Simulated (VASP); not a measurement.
# BN (R3m) in VASP: settings compared

BN is run at these levels: PBE+D3(BJ), r2SCAN+rVV10; tasks: relaxation of cell and atoms.

All numbers are computed with VASP 6.6.1; they aren't measurements. Logs are shortened: lines on timing, memory, paths and dates and some standing lists are left out, and cuts for length are marked.

## Step 1: The cell of the first run

Symmetry: R3m, No. 160, trigonal system. Conventional cell: a = 2.502 Å, b = 2.502 Å, c = 10.119 Å, α = 90.00°, β = 90.00°, γ = 120.00°. Within 1.9 Å of B (site symmetry 3m) lie 3 N at 1.44 Å. Within 1.9 Å of N (site symmetry 3m) lie 3 B at 1.44 Å.

## Step 2: Relaxation of cell and atoms, PBE+D3(BJ)

File INCAR:

```
SYSTEM = BN
ALGO = Normal
EDIFF = 1E-7
EDIFFG = -0.005
ENCUT = 600
GGA = PE
IBRION = 2
ISIF = 3
ISMEAR = -1
IVDW = 12
LASPH = .TRUE.
LCHARG = .FALSE.
LREAL = .FALSE.
LWAVE = .FALSE.
NELM = 60
NSW = 80
PREC = Accurate
SIGMA = 0.02
```

File KPOINTS:

```
k-points
0
G
  10 10 10
  0 0 0
```

File POSCAR:

```
BN
1.0
    1.2511217832      0.7223354983      3.3729344033
   -1.2511217832      0.7223354983      3.3729344033
    0.0000000000     -1.4446709967      3.3729344033
B N
1 1
Direct
    0.9996712000      0.9996712000      0.9996712000
    0.3327618000      0.3327618000      0.3327618000
```

Potentials or basis: VASP PAW PBE potentials, release 64 (B, N).

Launch:

```sh
$ cat potpaw_PBE.64/B/POTCAR potpaw_PBE.64/N/POTCAR > POTCAR
$ mpirun -np 1 vasp_std > vasp.out
```

OUTCAR:

```text
SYSTEM = BN
   EDIFF = 1E-7
   EDIFFG = -0.005
   ENCUT = 600
   GGA = PE
   IBRION = 2
   ISIF = 3
   ISMEAR = -1
   IVDW = 12
   LASPH = .TRUE.
   LREAL = .FALSE.
   NELM = 60
   NSW = 80
   PREC = Accurate
 IVDW          = 12

 ion  position               nearest neighbor table
   1  1.000  1.000  1.000-   2 1.44   2 1.44   2 1.44
   2  0.333  0.333  0.333-   1 1.44   1 1.44   1 1.44

  LATTYP: Found a trigonal (rhomboedric) cell.
 ALAT       =     3.6692997666
 COS(alpha) =     0.7674786796

  Lattice vectors:

 A1 = (   1.2511217832,   0.7223354983,   3.3729344033)
 A2 = (  -1.2511217832,   0.7223354983,   3.3729344033)
 A3 = (   0.0000000000,  -1.4446709967,   3.3729344033)

Analysis of symmetry for initial positions (statically):
=====================================================================
 Subroutine PRICEL returns:
 Original cell was already a primitive cell.

 Routine SETGRP: Setting up the symmetry group for a
 trigonal (rhombohedral) supercell.

 Subroutine GETGRP returns: Found  6 space group operations
 (whereof  6 operations were pure point group operations)
 out of a pool of 12 trial point group operations.

The static configuration has the point symmetry C_3v.

Analysis of symmetry for dynamics (positions and initial velocities):
=====================================================================
 Subroutine PRICEL returns:
 Original cell was already a primitive cell.

 Routine SETGRP: Setting up the symmetry group for a
 trigonal (rhombohedral) supercell.

 Subroutine GETGRP returns: Found  6 space group operations
 (whereof  6 operations were pure point group operations)
 out of a pool of 12 trial point group operations.

The dynamic configuration has the point symmetry C_3v.

 Subroutine INISYM returns: Found  6 space group operations
 (whereof  6 operations are pure point group operations),
 and found     1 'primitive' translations

----------------------------------------------------------------------------------------

                                     Primitive cell

  volume of cell :      18.2893

  direct lattice vectors                    reciprocal lattice vectors
     1.251121783  0.722335498  3.372934403     0.399641351  0.230733042  0.098825916
    -1.251121783  0.722335498  3.372934403    -0.399641351  0.230733042  0.098825916
     0.000000000 -1.444670997  3.372934403     0.000000000 -0.461466083  0.098825916

  length of vectors
     3.669299767  3.669299767  3.669299767     0.471929558  0.471929558  0.471929558

  position of ions in fractional coordinates (direct lattice)
     0.999671200  0.999671200  0.999671200
     0.332761800  0.332761800  0.332761800

  ion indices of the primitive-cell ions
   primitive index   ion index
                 1           1
                 2           2

----------------------------------------------------------------------------------------

 KPOINTS: k-points

Automatic generation of k-mesh.
 Grid dimensions read from file:
 generate k-points for:   10   10   10

 Generating k-lattice:

  Cartesian coordinates                     Fractional coordinates (reciprocal lattice)
     0.039964135  0.023073304  0.009882592     0.100000000  0.000000000  0.000000000
    -0.039964135  0.023073304  0.009882592     0.000000000  0.100000000  0.000000000
     0.000000000 -0.046146608  0.009882592     0.000000000  0.000000000  0.100000000

  Length of vectors
     0.047192956  0.047192956  0.047192956

  Shift w.r.t. Gamma in fractional coordinates (k-lattice)
     0.000000000  0.000000000  0.000000000

 Subroutine IBZKPT returns following result:
 ===========================================

 Found    116 irreducible k-points:

 Following reciprocal coordinates:
            Coordinates               Weight
  0.000000  0.000000  0.000000      1.000000
  0.100000 -0.000000 -0.000000      6.000000
  0.200000 -0.000000 -0.000000      6.000000
  0.300000 -0.000000 -0.000000      6.000000
  0.400000 -0.000000  0.000000      6.000000
  0.500000 -0.000000  0.000000      3.000000
[... 16 lines left out ...]
  0.300000  0.300000 -0.000000      6.000000
  0.400000  0.300000  0.000000     12.000000
 [... further k-points ...]
   k-points           NKPTS =    116   k-points in BZ     NKDIM =    116   number of bands    NBANDS=      8
   number of dos      NEDOS =    301   number of ions     NIONS =      2
   total plane-waves  NPLWV =  27000
   dimension x,y,z NGX =    30 NGY =   30 NGZ =   30
   dimension x,y,z NGXF=    60 NGYF=   60 NGZF=   60
   ions per type =               1   1
   NGX,Y,Z   is equivalent  to a cutoff of  13.59, 13.59, 13.59 a.u.
   NGXF,Y,Z  is equivalent  to a cutoff of  27.18, 27.18, 27.18 a.u.
 SYSTEM =  BN
   PREC   = accura    normal or accurate (medium, high low for compatibility)
   ISTART =      0    job   : 0-new  1-cont  2-samecut
   ICHARG =      2    charge: 1-file 2-atom 10-const
   ISPIN  =      1    spin polarized calculation?
   LNONCOLLINEAR =      F non collinear calculations
   LSORBIT =      F    spin-orbit coupling
   LASPH  =      T    aspherical Exc in radial PAW
   ENCUT  =  600.0 eV  44.10 Ry    6.64 a.u.   7.33  7.33  7.33*2*pi/ulx,y,z
   NELM   =     60;   NELMIN=  2; NELMDL= -5     # of ELM steps
   EDIFF  = 0.1E-06   stopping-criterion for ELM
   LREAL  =      F    real-space projection
   EDIFFG = -.5E-02   stopping-criterion for IOM
   NSW    =     80    number of steps for IOM
   IBRION =      2    ionic relax: 0-MD 1-quasi-New 2-CG
   NFREE  =      1    steps in history (QN), initial steepest desc. (CG)
   ISIF   =      3    stress and relaxation
   ISYM   =      2    0-nonsym 1-usesym 2-fastsym
   POTIM  = 0.5000    time-step for ionic-motion
   TEBEG  =    0.0;   TEEND  =   0.0 temperature during run
   PSTRESS=    0.0 pullay stress
   NELECT =       8.0000    total number of electrons
   NUPDOWN=      -1.0000    fix difference up-down
   EMIN   =  10.00;   EMAX   =-10.00  energy-range for DOS
   EFERMI =   0.00;   METHOD = LEGACY
   ISMEAR =    -1;   SIGMA  =   0.02  broadening in eV -4-tet -1-fermi 0-gaus
   EFERMI_NEDOS =   21; number of points for ismear=-14 and -15
   IALGO  =     38    algorithm
   IMIX   =      4    mixing-type and parameters
     AMIX     =   0.40;   BMIX     =  1.00
     AMIX_MAG =   1.60;   BMIX_MAG =  1.00
  volume/ion in A,a.u.               =       9.14        61.71
  Fermi-wavevector in a.u.,A,eV,Ry     =   1.242717  2.348395 21.012099  1.544346
  Thomas-Fermi vector in A             =   2.377059
   LORBIT       =      0    0 simple, 1 ext, 2 COOP (PROOUT), +10 PAW based schemes
   GGA     = PE    functional components
   LHFCALC =     F    Hartree Fock is set to
   AEXX    =    0.0000 exact exchange contribution
   IVDW    =    12    specifies the selected vdW correction
   LEPSILON=     F    determine dielectric tensor
   LRPA    =     F    only Hartree local field effects (RPA)
 conjugate gradient relaxation of ions
 non-spin polarized calculation
  energy-cutoff  :      600.00
  volume of cell :       18.29
 maximum number of plane-waves:       624
 NGX is ok and might be reduce to    30

--------------------------------------- Ionic step        1  -------------------------------------------

 number of electron       8.0000000 magnetization

 Free energy of the ion-electron system (eV)
  ---------------------------------------------------
  ext. energy  EPLUGINS =         0.00000000
  ---------------------------------------------------
  free energy    TOTEN  =       -17.58422574 eV

  energy without entropy =      -17.58422574  energy(sigma->0) =      -17.58422574

------------------------ aborting loop because EDIFF is reached ----------------------------------------

 Edisp (eV)   -0.27740

 E8    (eV) :    -0.0811
[... 105 lines left out ...]
  FREE ENERGIE OF THE ION-ELECTRON SYSTEM (eV)
  ---------------------------------------------------
  free  energy   TOTEN  =       -17.8620189737 eV

  energy  without entropy=      -17.8620189737  energy(sigma->0) =      -17.86201897

 E-fermi :   2.5634     XC(G=0):  -9.9885

 val. band max:        2.1726675725   @ k =  -0.3000   0.3000   0.0000
 cond. band min:       6.4012289007   @ k =   0.5000   0.5000   0.0000
 fundamental gap:      4.2285613281
 Fermi energy:         2.5634273781

 k-point     1 :       0.0000    0.0000    0.0000
  band No.  band energies     occupation
      1     -15.6122      2.00000
      2      -1.9967      2.00000
      3       0.8443      2.00000
      4       0.8443      2.00000
      5       7.3250      0.00000
      6      13.7745      0.00000
      7      13.7745      0.00000
      8      15.2249      0.00000
[... 243 lines left out ...]
 k-point    24 :       0.4000    0.3000    0.0000
  band No.  band energies     occupation
      1     -13.2671      2.00000
      2      -4.9342      2.00000
      3      -2.0554      2.00000
      4       0.0140      2.00000
      5       8.4938      0.00000
      6      12.4774      0.00000
      7      14.5439      0.00000
      8      19.3884      0.00000

 [... further k-points ...]

[... ionic steps 4 to 7 ...]

--------------------------------------- Ionic step        8  -------------------------------------------

 number of electron       8.0000000 magnetization

------------------------ aborting loop because EDIFF is reached ----------------------------------------
[... 75 lines left out ...]
--------------------------------------- Ionic step       10  -------------------------------------------

 number of electron       8.0000000 magnetization

 Free energy of the ion-electron system (eV)
  ---------------------------------------------------
  ext. energy  EPLUGINS =         0.00000000
  ---------------------------------------------------
  free energy    TOTEN  =       -17.57608832 eV

  energy without entropy =      -17.57608832  energy(sigma->0) =      -17.57608832

 E-fermi :   2.9311     XC(G=0): -10.1818

 val. band max:        2.4312006202   @ k =  -0.3000   0.3000   0.0000
 cond. band min:       6.5747464945   @ k =   0.5000   0.5000   0.0000
 fundamental gap:      4.1435458743
 Fermi energy:         2.9311412155

 k-point     1 :       0.0000    0.0000    0.0000
  band No.  band energies     occupation
      1     -15.4133      2.00000
      2      -1.5984      2.00000
      3       1.0854      2.00000
      4       1.0854      2.00000
      5       7.7351      0.00000
      6      14.0233      0.00000
      7      14.0233      0.00000
      8      15.5153      0.00000
[... 243 lines left out ...]
 k-point    24 :       0.4000    0.3000    0.0000
  band No.  band energies     occupation
      1     -13.0366      2.00000
      2      -4.6889      2.00000
      3      -1.8271      2.00000
      4       0.2519      2.00000
      5       8.6834      0.00000
      6      12.8005      0.00000
      7      14.9755      0.00000
      8      19.7639      0.00000

 [... further k-points ...]

------------------------ aborting loop because EDIFF is reached ----------------------------------------

 Edisp (eV)   -0.28755

 E8    (eV) :    -0.0844
[... 25 lines left out ...]
  FREE ENERGIE OF THE ION-ELECTRON SYSTEM (eV)
  ---------------------------------------------------
  free  energy   TOTEN  =       -17.8636378995 eV

  energy  without entropy=      -17.8636378995  energy(sigma->0) =      -17.86363790

 reached required accuracy - stopping structural energy minimisation
```

Run time: 86 s. Hardware: 1 thread of Intel Xeon 6975P-C (Granite Rapids), shared host; peak memory 0.18 GiB.

What came out:

* Free energy: -17.8636 eV
* Relaxed volume: 8.88 Å³/atom
* Relaxed cell: a = 3.573 Å, b = 3.573 Å, c = 3.573 Å, α = 41.06°, β = 41.06°, γ = 41.06°
* Space group after relaxing (to 0.1 Å): R3m (No. 160)
* Energy gained by relaxing: 1.0 meV/atom
* Ionic steps: 10
* Pressure after relaxing: -0.1 GPa
* Band gap on the k mesh: 4.14 eV (least direct gap 4.85 eV)
* Dispersion energy per atom: -0.144 eV

Step by step:
```
step  energy change (eV)  largest force (eV/Å)  pressure (GPa)  volume (Å³)
   1              0.0000                0.0032            0.84        18.29
   2              0.0006                0.0024           -2.41        18.42
   3             -0.0004                0.0011           -0.41        18.34
   4             -0.0006                0.0013           -0.39        18.30
   5             -0.0012                0.0085           -0.30        18.17
   6             -0.0018                0.0233           -0.10        17.92
   7             -0.0012                0.0547            0.40        17.41
   8             -0.0020                0.0310            0.02        17.78
   9             -0.0017                0.0775           -0.26        17.74
  10             -0.0020                0.0001           -0.06        17.77
```

Final structure:
```
B N
1.0
     1.25308    0.72346    3.26684
    -1.25308    0.72346    3.26684
     0.00000   -1.44693    3.26684
B N
1 1
Cartesian
  0.0000 0.0000 9.7977
  0.0000 0.0000 3.2608
```

A k mesh can miss the band edges.

## Step 3: Relaxation of cell and atoms, r2SCAN+rVV10

This run uses another cell than the first one, of 8.97 Å³/atom.

File POSCAR:

```
BN
1.0
    1.2530674586      0.7234588345      3.2984486041
   -1.2530674586      0.7234588345      3.2984486041
    0.0000000000     -1.4469176690      3.2984486041
B N
1 1
Direct
    0.9996961690      0.9996961690      0.9996961690
    0.3327368310      0.3327368310      0.3327368310
```

File INCAR.step1:

```
SYSTEM = BN
PREC = Accurate ; ENCUT = 600
ISMEAR = -1 ; SIGMA = 0.02
LREAL = .FALSE. ; LASPH = .TRUE.
NELM = 60 ; GGA = PE
ALGO = Normal ; EDIFF = 1E-4
LWAVE = .TRUE. ; LCHARG = .FALSE.
```

File INCAR.step2:

```
SYSTEM = BN
PREC = Accurate ; ENCUT = 600
EDIFF = 1E-6 ; ISMEAR = -1
SIGMA = 0.02 ; LREAL = .FALSE.
LASPH = .TRUE. ; NELM = 60
ALGO = Normal ; ISIF = 3
LWAVE = .FALSE. ; LCHARG = .FALSE.
METAGGA = R2SCAN ; LMIXTAU = .TRUE.
LUSE_VDW = .TRUE. ; IVDW_NL = 2
BPARAM = 11.95 ; CPARAM = 0.0093
IBRION = 2 ; NSW = 80
EDIFFG = -0.005 ; ISTART = 1
```

File KPOINTS:

```
Automatic mesh
0
G
  10 10 10
  0 0 0
```

Potentials or basis: VASP PAW PBE potentials, release 64 (B, N).

Launch:

```sh
$ cat potpaw_PBE.64/B/POTCAR potpaw_PBE.64/N/POTCAR > POTCAR
$ cp INCAR.step1 INCAR
$ mpirun -np 1 vasp_std > vasp.out
$ cp INCAR.step2 INCAR
$ mpirun -np 1 vasp_std > vasp.out
```

Wall time 12 min (1 thread of Intel Xeon 6975P-C (Granite Rapids), shared host); peak memory 0.28 GiB.

The run converged. Its results:

```yaml
Free_energy: -19.1258 eV
Relaxed_volume: 8.77 Å³/atom
Relaxed_cell: a = 3.543 Å, b = 3.543 Å, c = 3.543 Å, α = 41.35°, β = 41.35°, γ = 41.35°
Space_group_after_relaxing_to_0.1_Å: R3m (No. 160)
Energy_gained_by_relaxing: 0.5 meV/atom
Ionic_steps: 13
Pressure_after_relaxing: 0.0 GPa
Largest_force_after_relaxing: 0.005 eV/Å
Band_gap_on_the_k_mesh: 4.63 eV (least direct gap 5.55 eV)
```

Forces on the atoms (eV/Å):
```
B    0.000  0.000  0.005
N    0.000  0.000 -0.005
```

Step by step:
```tsv
step	energy change (eV)	largest force (eV/Å)	pressure (GPa)	volume (Å³)
1	0.0000	0.0056	-1.43	17.94
2	0.0009	0.0013	2.30	17.73
3	-0.0004	0.0031	-0.14	17.87
4	-0.0005	0.0015	-0.10	17.84
5	-0.0008	0.0153	-0.04	17.75
6	-0.0010	0.0429	0.09	17.56
7	-0.0011	0.0007	-0.15	17.54
8	-0.0011	0.0067	-0.12	17.54
9	-0.0011	0.0086	-0.09	17.54
10	-0.0011	0.0258	-0.01	17.55
11	-0.0011	0.0101	-0.11	17.54
12	-0.0011	0.0001	0.19	17.53
13	-0.0011	0.0046	0.04	17.54
```

Final structure:
```yaml
crystal:
  lattice:
    - [1.25093, 0.72222, 3.23496]
    - [-1.25093, 0.72222, 3.23496]
    - [0.00000, -1.44445, 3.23496]
  atoms:
    - { symbol: B, position: [0.99969, 0.99969, 0.99969] }
    - { symbol: N, position: [0.33274, 0.33274, 0.33274] }
```

Levels at points of the mesh, in eV from the valence-band top:
```
           k point  band 1  band 2  band 3  band 4  band 5  band 6  band 7  band 8
(0.00, 0.00, 0.00)  -18.90   -4.10   -1.37   -1.37    5.66   12.38   12.38   14.44
(0.50, 0.00, 0.00)  -15.58   -9.39   -4.27   -0.59    5.94   10.63   13.85   16.13
(0.50, 0.50, 0.00)  -15.48   -9.22   -4.35   -1.34    4.63   10.50   15.31   19.20
(0.50, 0.50, 0.50)  -18.54   -6.58   -1.40   -1.40   11.27   12.27   12.27   13.24
```

Caveat: the PAW data sets were made with another functional, which shifts forces and pressure a little.
